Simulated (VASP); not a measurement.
# CdTe in VASP: further runs, part 2 of 2

VASP 6.6.1. The steps go on from the part before.

### 5 Relaxation of cell and atoms, LDA, target pressure 5 GPa, at which the enthalpy is minimised

This run uses another cell than the first one, of 32.92 Å³/atom.

The input, INCAR:

```
ALGO = Normal ; EDIFF = 1E-6
EDIFFG = -0.02 ; ENCUT = 600
IBRION = 2 ; ISIF = 3
ISMEAR = -1 ; LASPH = True
LCHARG = False ; LREAL = False
LWAVE = False ; NELM = 100
NSW = 80 ; PREC = Accurate
PSTRESS = 50.0 ; SIGMA = 0.05
```

The input, KPOINTS:

```
k-points
0
Gamma
  7 7 7
```

The input, POSCAR:

```
CdTe
1.0
    0.0000000000      3.2050000000      3.2050000000
    3.2050000000      0.0000000000      3.2050000000
    3.2050000000      3.2050000000      0.0000000000
Te Cd
1 1
Direct
    0.7500000000      0.7500000000      0.7500000000
    0.0000000000      0.0000000000      0.0000000000
```

Potentials or basis: VASP PAW LDA potentials, release 64 (Te, Cd).

Command:

```sh
cat potpaw_LDA.64/Te/POTCAR potpaw_LDA.64/Cd/POTCAR > POTCAR
mpirun -np 1 vasp_std > vasp.out
```

Run time: 92 s. Hardware: 1 thread of AMD EPYC 7R13, shared host; peak memory 0.16 GiB.

Results (log left out):

```
Free energy                                                : -5.9707 eV
Relaxed volume                                             : 30.31 Å³/atom
Relaxed cell                                               : a = 4.410 Å, b = 4.410 Å, c = 4.410 Å, α = 60.00°, β = 60.00°, γ = 60.00°
Space group after relaxing (to 0.1 Å)                      : F-43m (No. 216)
Energy change on relaxing (the run minimises the enthalpy) : +39.1 meV/atom
Ionic steps                                                : 3
Pressure after relaxing                                    : 4.9 GPa
Band gap on the k mesh                                     : 0.91 eV
```

Step by step:
| step | energy change (eV) | largest force (eV/Å) | pressure (GPa) | volume (Å³) |
| --- | --- | --- | --- | --- |
| 1 | 0.0000 | 0.0000 | 0.21 | 65.84 |
| 2 | 0.2489 | 0.0000 | 10.00 | 56.90 |
| 3 | 0.0782 | 0.0000 | 4.93 | 60.63 |

Final structure:
```
Te Cd
1.0
     0.00000    3.11805    3.11805
     3.11805    0.00000    3.11805
     3.11805    3.11805    0.00000
Te Cd
1 1
Direct
  0.75000 0.75000 0.75000
  0.00000 0.00000 0.00000
```

Levels at points of the mesh, in eV from the valence-band top:
```csv
k point,band 5,band 6,band 7,band 8,band 9,band 10,band 11,band 12,band 13
"(0.00, 0.00, 0.00)",-8.42,-8.42,0.00,0.00,0.00,0.91,4.40,4.40,4.40
```

Caveat: the cell is relaxed towards a set pressure, so the run minimises the enthalpy, not the energy; spin-orbit coupling is left out, which moves the levels of the heavy elements. Expect the measured gap to be larger: semilocal functionals such as LDA lack the derivative discontinuity.

### 6 Relaxation of cell and atoms, LDA, target pressure 10 GPa, at which the enthalpy is minimised

This run uses another cell than the first one, of 32.92 Å³/atom.

The input, INCAR:

```
PREC = Accurate ; ENCUT = 600
EDIFF = 1E-6 ; ISMEAR = -1
SIGMA = 0.05 ; LREAL = F
LASPH = T ; NELM = 100
ALGO = Normal ; ISIF = 3
LWAVE = F ; LCHARG = F
IBRION = 2 ; NSW = 80
EDIFFG = -0.02 ; PSTRESS = 100.0
```

The input, KPOINTS:

```
Automatic mesh
0
Gamma
  7 7 7
```

POSCAR is that of step 5.

Potentials or basis: VASP PAW LDA potentials, release 64 (Te, Cd).

Command:

```sh
cat potpaw_LDA.64/Te/POTCAR potpaw_LDA.64/Cd/POTCAR > POTCAR
mpirun -np 1 vasp_std > vasp.out
```

OUTCAR:

```text
PREC = Accurate
   ENCUT = 600
   EDIFF = 1E-6
   ISMEAR = -1
   LREAL = F
   LASPH = T
   NELM = 100
   ISIF = 3
   IBRION = 2
   NSW = 80
   EDIFFG = -0.02
   PSTRESS = 100.0

 ion  position               nearest neighbor table
   1  0.750  0.750  0.750-   2 2.78   2 2.78   2 2.78   2 2.78
   2  0.000  0.000  0.000-   1 2.78   1 2.78   1 2.78   1 2.78

  LATTYP: Found a face centered cubic cell.
 ALAT       =     6.4100000000

  Lattice vectors:

 A1 = (   0.0000000000,   3.2050000000,   3.2050000000)
 A2 = (   3.2050000000,   0.0000000000,   3.2050000000)
 A3 = (   3.2050000000,   3.2050000000,   0.0000000000)

Analysis of symmetry for initial positions (statically):
=====================================================================
 Subroutine PRICEL returns:
 Original cell was already a primitive cell.

 Routine SETGRP: Setting up the symmetry group for a
 face centered cubic supercell.

 Subroutine GETGRP returns: Found 24 space group operations
 (whereof 24 operations were pure point group operations)
 out of a pool of 48 trial point group operations.

The static configuration has the point symmetry T_d .

Analysis of symmetry for dynamics (positions and initial velocities):
=====================================================================
 Subroutine PRICEL returns:
[... 160 lines left out ...]
  Total        0.0858559      0.0858559      0.0858559     -0.0000000     -0.0000000     -0.0000000
  in kB        2.0891354      2.0891354      2.0891354     -0.0000000     -0.0000000     -0.0000000
  external PRESSURE =     -97.9108646 kB  Pullay stress =     100.0000000 kB
[... 25 lines left out ...]
--------------------------------------- Ionic step        2  -------------------------------------------

 number of electron      18.0000001 magnetization

 E-fermi :   6.8378     XC(G=0): -10.4888

 val. band max:        6.0866577613   @ k =   0.0000   0.0000   0.0000
 cond. band min:       7.6244627174   @ k =   0.4286   0.4286   0.0000
 fundamental gap:      1.5378049561
 Fermi energy:         6.8377555069

 k-point     1 :       0.0000    0.0000    0.0000
  band No.  band energies     occupation
      1      -7.7873      2.00000
      2      -4.1229      2.00000
      3      -4.1229      2.00000
      4      -4.1229      2.00000
      5      -3.5191      2.00000
      6      -3.5191      2.00000
      7       6.0867      2.00000
      8       6.0867      2.00000
      9       6.0867      2.00000
     10       7.7015      0.00000
     11      10.1199      0.00000
     12      10.1199      0.00000
     13      10.1199      0.00000
[... 491 lines left out ...]
--------------------------------------- Ionic step        7  -------------------------------------------

 number of electron      17.9999997 magnetization

 Free energy of the ion-electron system (eV)
  ---------------------------------------------------
  ext. energy  EPLUGINS =         0.00000000
  ---------------------------------------------------
  free energy    TOTEN  =        -5.79955664 eV

  energy without entropy =       -5.79955646  energy(sigma->0) =       -5.79955655

 E-fermi :   4.6049     XC(G=0):  -9.7388

 val. band max:        4.0184901924   @ k =   0.0000   0.0000   0.0000
 cond. band min:       5.1346924138   @ k =   0.0000   0.0000   0.0000
 fundamental gap:      1.1162022214
 Fermi energy:         4.6048665063

 k-point     1 :       0.0000    0.0000    0.0000
  band No.  band energies     occupation
      1      -8.4305      2.00000
      2      -5.0939      2.00000
      3      -5.0939      2.00000
      4      -5.0939      2.00000
      5      -4.6722      2.00000
      6      -4.6722      2.00000
      7       4.0185      1.99998
      8       4.0185      1.99998
      9       4.0185      1.99998
     10       5.1347      0.00005
     11       8.3363      0.00000
     12       8.3363      0.00000
     13       8.3363      0.00000
[... 335 lines left out ...]
  energy  without entropy=       -5.7995564584  energy(sigma->0) =       -5.79955655

  enthalpy is  TOTEN    =        -2.2485265246 eV   P V=        3.5510301123

 reached required accuracy - stopping structural energy minimisation
```

CONTCAR:

```text
CdTe
   1.00000000000000
    -0.0000000000000000    3.0526591418523048    3.0526591418523048
     3.0526591418523048   -0.0000000000000000    3.0526591418523048
     3.0526591418523048    3.0526591418523048   -0.0000000000000000
  Te              Cd
     1     1
Direct
     0.7500000000000000    0.7500000000000000    0.7500000000000000
     0.0000000000000000    0.0000000000000000    0.0000000000000000

  0.00000000E+00  0.00000000E+00  0.00000000E+00
  0.00000000E+00  0.00000000E+00  0.00000000E+00
```

Wall time 2.9 min (1 thread of AMD EPYC 7R13, shared host); peak memory 0.16 GiB.

What came out:

* Free energy: -5.7996 eV
* Relaxed volume: 28.45 Å³/atom
* Relaxed cell: a = 4.317 Å, b = 4.317 Å, c = 4.317 Å, α = 60.00°, β = 60.00°, γ = 60.00°
* Space group after relaxing (to 0.1 Å): F-43m (No. 216)
* Energy change on relaxing (the run minimises the enthalpy): +124.6 meV/atom
* Ionic steps: 7
* Pressure after relaxing: 10.0 GPa
* Band gap on the k mesh: 1.12 eV

Step by step:
| step | energy change (eV) | largest force (eV/Å) | pressure (GPa) | volume (Å³) |
| --- | --- | --- | --- | --- |
| 1 | 0.0000 | 0.0000 | 0.21 | 65.84 |
| 2 | 1.2383 | 0.0000 | 30.27 | 48.47 |
| 3 | 0.2321 | 0.0000 | 9.57 | 57.18 |
| 4 | 0.2458 | 0.0000 | 9.88 | 56.95 |
| 5 | 0.2564 | 0.0000 | 10.16 | 56.78 |
| 6 | 0.2433 | 0.0000 | 9.87 | 56.99 |
| 7 | 0.2493 | 0.0000 | 10.00 | 56.89 |

Final structure:
```
Te Cd
1.0
     0.00000    3.05266    3.05266
     3.05266    0.00000    3.05266
     3.05266    3.05266    0.00000
Te Cd
1 1
Cartesian
  4.5790 4.5790 4.5790
  0.0000 0.0000 0.0000
```

Caveat: the cell is relaxed towards a set pressure, so the run minimises the enthalpy, not the energy; spin-orbit coupling is left out, which moves the levels of the heavy elements.

### 7 Overview

```tsv
task	level	potentials or basis	spin	fixed moment (μB)	cell	k mesh	cutoff (eV)	smearing	gap on the mesh (eV)	pressure (GPa)	moment (μB)
single point	PBEsol+D4	VASP PAW PBE potentials, release 64 (Te, Cd)	collinear	1.0	a = 4.621 Å, angles 60.0°, 2 atoms, atomic positions A	7 × 7 × 7	520	methfessel-paxton 0.01 eV	-	1.5	1.00
relaxation of the atoms	BLYP+D4	VASP PAW PBE potentials, release 64 (Te, Cd)	off	-	atoms relaxed from a = 4.533 Å, angles 60.0°, 2 atoms, atomic positions B	5 × 5 × 5	520	fermi-dirac 0.025 eV	0.81	3.3	-
single point	r2SCAN	VASP PAW PBE potentials, release 64 (Te, Cd)	non-collinear, zero start, SOC	-	a = 4.621 Å, angles 60.0°, 2 atoms, atomic positions A	7 × 7 × 7	520	fermi-dirac 0.05 eV	-	0.5	0.00
relaxation of cell and atoms	LDA	VASP PAW LDA potentials, release 64 (Te, Cd)	off	-	relaxed to 5 GPa from a = 4.533 Å, angles 60.0°, 2 atoms, atomic positions A	7 × 7 × 7	600	fermi-dirac 0.05 eV	0.91	4.9	-
relaxation of cell and atoms	LDA	VASP PAW LDA potentials, release 64 (Te, Cd)	off	-	relaxed to 10 GPa from a = 4.533 Å, angles 60.0°, 2 atoms, atomic positions A	7 × 7 × 7	600	fermi-dirac 0.05 eV	1.12	10.0	-
```

Caveats: spin-orbit coupling is left out, which moves the levels of the heavy elements (at least some runs); the PAW data sets were made with another functional, which shifts forces and pressure a little (at least some runs); the cell is relaxed towards a set pressure, so the run minimises the enthalpy, not the energy (at least some runs); the total moment is fixed, so each spin has its own Fermi level and the state may be an excited one (at least some runs).

Absolute energies hang on the potentials; compare differences alone.
